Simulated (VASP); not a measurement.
Here is a VASP 6.6.1 calculation.

File INCAR:

```
SYSTEM = InAsH2
PREC = Accurate
ENCUT = 400
EDIFF = 1E-6
ISMEAR = 0
SIGMA = 0.05
LREAL = .FALSE.
LASPH = .TRUE.
NELM = 120
ALGO = Normal
ISIF = 2
LWAVE = .FALSE.
LCHARG = .FALSE.
LDIPOL = .TRUE.
IDIPOL = 3
DIPOL = 0.5 0.5 0.498
GGA = PE
IVDW = 12
NBANDS = 18
GGA_COMPAT = .FALSE.
NELMDL = -8
```

File KPOINTS:

```
Automatic mesh
0
G
  9 9 1
  0 0 0
```

File POSCAR:

```
InAsH2
1.0
    4.3582933071      0.0000000000      0.0000000000
   -2.1791466536      3.7743927211      0.0000000000
    0.0000000000      0.0000000000     22.1158975634
In As H
1 1 2
Direct
    0.3333333333      0.6666666667      0.5146108854
    0.6666666667      0.3333333333      0.4756325891
    0.3333333333      0.6666666667      0.5930529171
    0.6666666667      0.3333333333      0.4069470829
```

Potentials or basis: VASP PAW PBE potentials, release 64 (In_d, As, H).

Launch:

```sh
$ cat potpaw_PBE.64/In_d/POTCAR potpaw_PBE.64/As/POTCAR potpaw_PBE.64/H/POTCAR > POTCAR
$ mpirun -np 1 vasp_std > vasp.out
```

(1) Predict the band gap on the k mesh.

(2) Estimate the dispersion energy per atom.

(3) Predict the largest force.

Results:

(1) 1.42 eV.

(2) -0.087 eV.

(3) 0.093 eV/Å.

Caveat: spin-orbit coupling is left out, which moves the levels of the heavy elements.

Timing: the PBE+D3(BJ) single point behind this (4 atoms in its input) needed 2.9 min of wall time on one MPI rank of Intel Xeon 8259CL. The host was shared with other jobs.
